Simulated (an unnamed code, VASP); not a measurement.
# Ni in VASP and in the unnamed code

INCAR

```
PREC = Accurate
ENCUT = 600
EDIFF = 1E-6
ISMEAR = -1
SIGMA = 0.1
LREAL = False
LASPH = True
NELM = 120
ALGO = Normal
ISIF = 2
LWAVE = False
LCHARG = False
GGA = CA
NBANDS = 11
GGA_COMPAT = False
```

KPOINTS

```
Automatic mesh
0
Gamma
  16 16 16
```

POSCAR

```
Ni
1.0
    2.2885635912      0.0000000000      0.0000000000
    0.0000000000      2.2885635912      0.0000000000
    0.0000000000      0.0000000000      2.2885635912
Ni
1
Direct
    0.0000000000      0.0000000000      0.0000000000
```

Input for the unnamed code:

```yaml
crystal:
  lattice:
    - [2.2885635912, 0.0, 0.0]
    - [0.0, 2.2885635912, 0.0]
    - [0.0, 0.0, 2.2885635912]
  atoms:
    - { symbol: Ni, position: [0.0, 0.0, 0.0] }
hamiltonian:
  xc: lda
  pseudopotentials:
    kind: paw
    paw:
      Ni: "pseudopotentials/Ni.paw"
basis:
  ecutwfc: 420
  fft_grid_basis: typed
kpoints:
  mp_grid: { grid: [16, 16, 16], shift: [0, 0, 0] }
magnetization:
  spin_polarized: false
scf:
  occupations: { method: fermi_dirac, width: 0.1 }
  lower_state_search: "off"
output:
  stress: true
  write_density: true
  write_potential: true
  elf: true
  volumetric_format: npy
```

Alike in both runs: task single point; functional LDA; k mesh 16 × 16 × 16; occupations fermi-dirac, width 0.1 eV; no spin polarisation.

|  | VASP | unnamed code |
| --- | --- | --- |
| version | VASP 6.6.1 | unnamed code |
| potentials or method | VASP PAW LDA potentials, release 64 (Ni), cutoff 600 eV | plane waves (420 eV) with PAW, scalar-relativistic |
| valence electrons in the cell | 10 | 18 |

The unnamed code gave:

* pressure (GPa): -6.8

**Question.** Estimate VASP's values.

**Answer.** Pressure (GPa): -6.9.

LDA's correlation is that of Perdew and Zunger in VASP and of Perdew and Wang (1992) in the unnamed code. VASP's potentials hold 10 valence electrons a cell and the unnamed code's 18, so a difference there can come from the potentials and not from the codes.

Time and hardware:

|  | VASP | unnamed code |
| --- | --- | --- |
| wall time | not given | 1.5 s |
| run on | 1 core | 2 threads |
| processor | AMD EPYC 7R13 | Arm Neoverse V1 |
| launch command | `mpirun -np 1 vasp_std > vasp.out` | `dft run input.yaml --threads 2 --pin off --max-ram 5120MiB --backend cpu --events-out ev --progress --plain --runs-dir out` |

Each run was timed once on a shared host, so it is rough. A run may also have computed things that aren't shown. The unnamed code was a development build. These times show the scale of the cost.
